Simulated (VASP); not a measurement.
Write the native input for VASP 6.6.1 that does the following.

| Quantity | Value |
| --- | --- |
| Task | single point |
| Functional | LDA |
| Potentials or basis | VASP PAW LDA potentials, release 64 (S, W_sv) |
| Cutoff | 520 eV |
| k mesh | 6 × 6 × 1 |
| Occupations | gaussian, width 0.04 eV |
| Spin | no spin polarisation |
| Dipole correction | yes |
| Further INCAR settings | ALGO = Normal; EDIFF = 1e-06; NBANDS = 64 |

The structure of WS2 lies in POSCAR:

```
WS2
1.0
    6.2489552681      0.0000000000      0.0000000000
   -3.1244776341      5.4117540093      0.0000000000
    0.0000000000      0.0000000000     24.0400000000
S W
8 4
Direct
    0.3333333333      0.1666666667      0.3096856091
    0.3333454586      0.6661974824      0.3096889387
    0.8328782059      0.1657240608      0.3096857252
    0.8338216456      0.6662086991      0.3096849971
    0.3332195738      0.1671182748      0.4395330410
    0.3333477668      0.6661981099      0.4397694447
    0.8324211516      0.1651589503      0.4395334410
    0.8343876429      0.6663183778      0.4395272618
    0.1661921888      0.3330042299      0.3746325061
    0.1673042214      0.8333500415      0.3746315063
    0.6666744619      0.3328630668      0.3746335976
    0.6665400068      0.8322448276      0.3746316705
```

These files were run (other wordings do the same):

INCAR

```
SYSTEM = WS2
PREC = Accurate ; ENCUT = 520
EDIFF = 1E-6 ; ISMEAR = 0
SIGMA = 0.04 ; LREAL = .False.
LASPH = .True. ; NELM = 100
ALGO = Normal ; ISIF = 2
LWAVE = .False. ; LCHARG = .False.
LDIPOL = .True. ; IDIPOL = 3
DIPOL = 0.5 0.5 0.375 ; NBANDS = 64
```

KPOINTS

```
regular mesh
0
Gamma
  6 6 1
  0 0 0
```

Potentials or basis: VASP PAW LDA potentials, release 64 (S, W_sv).

The run is started by

```console
$ cat potpaw_LDA.64/S/POTCAR potpaw_LDA.64/W_sv/POTCAR > POTCAR
$ mpirun -np 1 vasp_std > vasp.out
```

Results of the run:

| Quantity | Value |
| --- | --- |
| Largest force | 0.070 eV/Å |
| Band gap on the k mesh | 2.00 eV |

Caveat: spin-orbit coupling is left out, which moves the levels of the heavy elements.

It took 22 min on 1 thread of Intel(R) Xeon(R) 6975P-C (Granite Rapids), on a shared host, peak memory 1 GiB.
